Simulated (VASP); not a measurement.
# LiF in VASP: notebook

The runs below take LiF through single point, with r2SCAN.

All numbers are computed with VASP 6.6.1; they aren't measurements. Logs are shortened: lines on timing, memory, paths and dates and some standing lists are left out, and cuts for length are marked.

## 1. The cell of the first run

The structure is cubic, space group Fm-3m (No. 225). The conventional cell has a = 3.970 Å, b = 3.970 Å, c = 3.970 Å, α = 90.00°, β = 90.00°, γ = 90.00°. Li (site symmetry m-3m) has 6 F at 1.98 Å within 2.6 Å. F (site symmetry m-3m) has 6 Li at 1.98 Å within 2.6 Å.

## 2. Single point, r2SCAN

Input file POSCAR:

```
LiF
1.0
    0.0000000000      1.9849237606      1.9849237606
    1.9849237606      0.0000000000      1.9849237606
    1.9849237606      1.9849237606      0.0000000000
Li F
1 1
Direct
    0.0000000000      0.0000000000      0.0000000000
    0.5000000000      0.5000000000      0.5000000000
```

Input file INCAR.step1:

```
SYSTEM = LiF
ALGO = Normal
EDIFF = 1E-5
ENCUT = 830
GGA = PE
GGA_COMPAT = .FALSE.
ISMEAR = 0
LASPH = .TRUE.
LCHARG = .FALSE.
LREAL = .FALSE.
LWAVE = .TRUE.
NBANDS = 12
NELM = 120
PREC = Accurate
SIGMA = 0.01
```

Input file INCAR.step2:

```
SYSTEM = LiF
ALGO = Normal
EDIFF = 1E-6
ENCUT = 830
GGA_COMPAT = .FALSE.
ISIF = 2
ISMEAR = 0
ISTART = 1
LASPH = .TRUE.
LCHARG = .FALSE.
LMIXTAU = .TRUE.
LREAL = .FALSE.
LWAVE = .FALSE.
METAGGA = R2SCAN
NBANDS = 12
NELM = 120
PREC = Accurate
SIGMA = 0.01
```

Input file KPOINTS:

```
k-points
0
G
  10 10 10
  0 0 0
```

Potentials or basis: VASP PAW PBE potentials, release 64 (Li_sv, F).

Command:

```bash
$ cat potpaw_PBE.64/Li_sv/POTCAR potpaw_PBE.64/F/POTCAR > POTCAR
$ cp INCAR.step1 INCAR
$ mpirun -np 1 vasp_std > vasp.out
$ cp INCAR.step2 INCAR
$ mpirun -np 1 vasp_std > vasp.out
```

OUTCAR:

```text
SYSTEM = LiF
   EDIFF = 1E-6
   ENCUT = 830
   ISIF = 2
   ISMEAR = 0
   ISTART = 1
   LASPH = .TRUE.
   LREAL = .FALSE.
   METAGGA = R2SCAN
   NELM = 120
   PREC = Accurate

 ion  position               nearest neighbor table
   1  0.000  0.000  0.000-   2 1.98   2 1.98   2 1.98   2 1.98   2 1.98   2 1.98
   2  0.500  0.500  0.500-   1 1.98   1 1.98   1 1.98   1 1.98   1 1.98   1 1.98

  LATTYP: Found a face centered cubic cell.
 ALAT       =     3.9698475212

  Lattice vectors:

 A1 = (   0.0000000000,   1.9849237606,   1.9849237606)
 A2 = (   1.9849237606,   0.0000000000,   1.9849237606)
 A3 = (   1.9849237606,   1.9849237606,   0.0000000000)

Analysis of symmetry for initial positions (statically):
=====================================================================
 Subroutine PRICEL returns:
 Original cell was already a primitive cell.

 Routine SETGRP: Setting up the symmetry group for a
 face centered cubic supercell.

 Subroutine GETGRP returns: Found 48 space group operations
 (whereof 48 operations were pure point group operations)
 out of a pool of 48 trial point group operations.

The static configuration has the point symmetry O_h .

Analysis of symmetry for dynamics (positions and initial velocities):
=====================================================================
 Subroutine PRICEL returns:
 Original cell was already a primitive cell.

 Routine SETGRP: Setting up the symmetry group for a
 face centered cubic supercell.

 Subroutine GETGRP returns: Found 48 space group operations
 (whereof 48 operations were pure point group operations)
 out of a pool of 48 trial point group operations.

The dynamic configuration has the point symmetry O_h .

 Subroutine INISYM returns: Found 48 space group operations
 (whereof 48 operations are pure point group operations),
 and found     1 'primitive' translations

----------------------------------------------------------------------------------------

                                     Primitive cell

  volume of cell :      15.6409

  direct lattice vectors                    reciprocal lattice vectors
     0.000000000  1.984923761  1.984923761    -0.251898844  0.251898844  0.251898844
     1.984923761  0.000000000  1.984923761     0.251898844 -0.251898844  0.251898844
     1.984923761  1.984923761  0.000000000     0.251898844  0.251898844 -0.251898844

  length of vectors
     2.807106103  2.807106103  2.807106103     0.436301596  0.436301596  0.436301596

  position of ions in fractional coordinates (direct lattice)
     0.000000000  0.000000000  0.000000000
     0.500000000  0.500000000  0.500000000

  ion indices of the primitive-cell ions
   primitive index   ion index
                 1           1
                 2           2

----------------------------------------------------------------------------------------

 KPOINTS: k-points

Automatic generation of k-mesh.
 Grid dimensions read from file:
 generate k-points for:   10   10   10

 Generating k-lattice:

  Cartesian coordinates                     Fractional coordinates (reciprocal lattice)
    -0.025189884  0.025189884  0.025189884     0.100000000  0.000000000  0.000000000
     0.025189884 -0.025189884  0.025189884     0.000000000  0.100000000  0.000000000
     0.025189884  0.025189884 -0.025189884     0.000000000  0.000000000  0.100000000

  Length of vectors
     0.043630160  0.043630160  0.043630160

  Shift w.r.t. Gamma in fractional coordinates (k-lattice)
     0.000000000  0.000000000  0.000000000

 Subroutine IBZKPT returns following result:
 ===========================================

 Found     47 irreducible k-points:

 Following reciprocal coordinates:
            Coordinates               Weight
  0.000000  0.000000  0.000000      1.000000
  0.100000  0.000000  0.000000      8.000000
  0.200000  0.000000  0.000000      8.000000
  0.300000  0.000000  0.000000      8.000000
  0.400000  0.000000  0.000000      8.000000
  0.500000  0.000000  0.000000      4.000000
[... 16 lines left out ...]
  0.300000  0.300000  0.000000      6.000000
  0.400000  0.300000  0.000000     24.000000
 [... further k-points ...]
   k-points           NKPTS =     47   k-points in BZ     NKDIM =     47   number of bands    NBANDS=     12
   number of dos      NEDOS =    301   number of ions     NIONS =      2
   total plane-waves  NPLWV =  21952
   dimension x,y,z NGX =    28 NGY =   28 NGZ =   28
   dimension x,y,z NGXF=    56 NGYF=   56 NGZF=   56
   ions per type =               1   1
   NGX,Y,Z   is equivalent  to a cutoff of  16.58, 16.58, 16.58 a.u.
   NGXF,Y,Z  is equivalent  to a cutoff of  33.17, 33.17, 33.17 a.u.
 SYSTEM =  LiF
   PREC   = accura    normal or accurate (medium, high low for compatibility)
   ISTART =      1    job   : 0-new  1-cont  2-samecut
   ICHARG =      0    charge: 1-file 2-atom 10-const
   ISPIN  =      1    spin polarized calculation?
   LNONCOLLINEAR =      F non collinear calculations
   LSORBIT =      F    spin-orbit coupling
   LASPH  =      T    aspherical Exc in radial PAW
   ENCUT  =  830.0 eV  61.00 Ry    7.81 a.u.   6.59  6.59  6.59*2*pi/ulx,y,z
   NELM   =    120;   NELMIN=  2; NELMDL=  0     # of ELM steps
   EDIFF  = 0.1E-05   stopping-criterion for ELM
   LREAL  =      F    real-space projection
   EDIFFG = 0.1E-04   stopping-criterion for IOM
   NSW    =      0    number of steps for IOM
   IBRION =     -1    ionic relax: 0-MD 1-quasi-New 2-CG
   NFREE  =      0    steps in history (QN), initial steepest desc. (CG)
   ISIF   =      2    stress and relaxation
   ISYM   =      2    0-nonsym 1-usesym 2-fastsym
   POTIM  = 0.5000    time-step for ionic-motion
   TEBEG  =    0.0;   TEEND  =   0.0 temperature during run
   PSTRESS=    0.0 pullay stress
   NELECT =      10.0000    total number of electrons
   NUPDOWN=      -1.0000    fix difference up-down
   EMIN   =  10.00;   EMAX   =-10.00  energy-range for DOS
   EFERMI =   0.00;   METHOD = LEGACY
   ISMEAR =     0;   SIGMA  =   0.01  broadening in eV -4-tet -1-fermi 0-gaus
   EFERMI_NEDOS =   21; number of points for ismear=-14 and -15
   IALGO  =     38    algorithm
   IMIX   =      4    mixing-type and parameters
     AMIX     =   0.40;   BMIX     =  1.00
     AMIX_MAG =   1.60;   BMIX_MAG =  1.00
  volume/ion in A,a.u.               =       7.82        52.77
  Fermi-wavevector in a.u.,A,eV,Ry     =   1.410331  2.665139 27.062438  1.989033
  Thomas-Fermi vector in A             =   2.532296
   LORBIT       =      0    0 simple, 1 ext, 2 COOP (PROOUT), +10 PAW based schemes
   METAGGA = R2SCAN    functional components
   LHFCALC =     F    Hartree Fock is set to
   AEXX    =    0.0000 exact exchange contribution
   IVDW    =     0    specifies the selected vdW correction
   LEPSILON=     F    determine dielectric tensor
   LRPA    =     F    only Hartree local field effects (RPA)
 non-spin polarized calculation
 Gauss-broadening in eV      SIGMA  =   0.01
  energy-cutoff  :      830.00
  volume of cell :       15.64
 maximum number of plane-waves:       875
 NGX is ok and might be reduce to    28

 number of electron      10.0000003 magnetization

 Free energy of the ion-electron system (eV)
  ---------------------------------------------------
  ext. energy  EPLUGINS =         0.00000000
  ---------------------------------------------------
  free energy    TOTEN  =       -11.90705580 eV

  energy without entropy =      -11.90705580  energy(sigma->0) =      -11.90705580

 E-fermi :  -1.1281     XC(G=0): -10.7751

 val. band max:       -1.3830430327   @ k =   0.0000   0.0000   0.0000
 cond. band min:       9.3162871828   @ k =   0.0000   0.0000   0.0000
 fundamental gap:     10.6993302155
 Fermi energy:        -1.1281373072

 k-point     1 :       0.0000    0.0000    0.0000
  band No.  band energies     occupation
      1     -43.3456      2.00000
      2     -22.5979      2.00000
      3      -1.3830      2.00000
      4      -1.3830      2.00000
      5      -1.3830      2.00000
      6       9.3163      0.00000
      7      24.5572      0.00000
      8      24.5572      0.00000
      9      24.5572      0.00000
     10      25.2976      0.00000
     11      25.2976      0.00000
     12      25.2976      0.00000

 k-point     2 :       0.1000    0.0000    0.0000
  band No.  band energies     occupation
      1     -43.3391      2.00000
      2     -22.5582      2.00000
      3      -1.6761      2.00000
      4      -1.4089      2.00000
      5      -1.4089      2.00000
      6       9.5971      0.00000
      7      21.6973      0.00000
      8      23.5100      0.00000
      9      23.5100      0.00000
     10      25.9946      0.00000
     11      25.9946      0.00000
     12      26.4294      0.00000

 k-point     3 :       0.2000    0.0000    0.0000
  band No.  band energies     occupation
      1     -43.3219      2.00000
      2     -22.4515      2.00000
      3      -2.3876      2.00000
      4      -1.4754      2.00000
      5      -1.4754      2.00000
      6      10.2088      0.00000
      7      19.1353      0.00000
      8      21.9377      0.00000
      9      21.9377      0.00000
     10      27.2615      0.00000
     11      27.2615      0.00000
     12      27.4778      0.00000
[... 286 lines left out ...]
 k-point    23 :       0.3000    0.3000    0.0000
  band No.  band energies     occupation
      1     -43.2882      2.00000
      2     -22.1624      2.00000
      3      -3.3720      2.00000
      4      -2.0969      2.00000
      5      -2.0968      2.00000
      6      12.5092      0.00000
      7      17.8286      0.00000
      8      19.8131      0.00000
      9      21.1833      0.00000
     10      21.1833      0.00000
     11      35.3736      0.00000
     12      35.9328      0.00000

 k-point    24 :       0.4000    0.3000    0.0000
  band No.  band energies     occupation
      1     -43.2755      2.00000
      2     -22.0462      2.00000
      3      -3.8232      2.00000
      4      -2.3196      2.00000
      5      -2.2032      2.00000
      6      13.3374      0.00000
      7      16.7818      0.00000
      8      19.3105      0.00000
      9      20.9377      0.00000
     10      21.9560      0.00000
     11      35.2953      0.00000
     12      35.8389      0.00000

 [... further k-points ...]

------------------------ aborting loop because EDIFF is reached ----------------------------------------

  FORCE on cell =-STRESS in cart. coord.  units (eV):
  Direction    XX          YY          ZZ          XY          YZ          ZX
  --------------------------------------------------------------------------------------
  -------------------------------------------------------------------------------------
  Total        0.0724174      0.0724174      0.0724174      0.0000000      0.0000000     -0.0000000
  in kB        7.4180890      7.4180890      7.4180890      0.0000000      0.0000000     -0.0000000
  external PRESSURE =       7.4180890 kB  Pullay stress =       0.0000000 kB

 VOLUME and BASIS-vectors are now :
 -----------------------------------------------------------------------------
  energy-cutoff  :      830.00
  volume of cell :       15.64
      direct lattice vectors                 reciprocal lattice vectors
     0.000000000  1.984923761  1.984923761    -0.251898844  0.251898844  0.251898844
     1.984923761  0.000000000  1.984923761     0.251898844 -0.251898844  0.251898844
     1.984923761  1.984923761  0.000000000     0.251898844  0.251898844 -0.251898844

 POSITION                                       TOTAL-FORCE (eV/Angst)
 -----------------------------------------------------------------------------------
      0.00000      0.00000      0.00000        -0.000000     -0.000000     -0.000000
      1.98492      1.98492      1.98492         0.000000      0.000000      0.000000
 -----------------------------------------------------------------------------------
    total drift:                                0.000000      0.000000      0.000000

  FREE ENERGIE OF THE ION-ELECTRON SYSTEM (eV)
  ---------------------------------------------------
  free  energy   TOTEN  =       -11.9070557956 eV

  energy  without entropy=      -11.9070557956  energy(sigma->0) =      -11.90705580
```

It took 79 s on 1 thread of Intel Xeon (Emerald Rapids), shared host; peak memory 0.16 GiB.

Results:

```yaml
Free_energy: -11.9071 eV
Pressure: 0.7 GPa
Band_gap_on_the_k_mesh: 10.70 eV
```

Caveat: the PAW data sets were made with another functional, which shifts forces and pressure a little. r2SCAN opens gaps a little over a GGA but as a rule still falls short of measured ones.

(Part 1 of 2 ends here.)
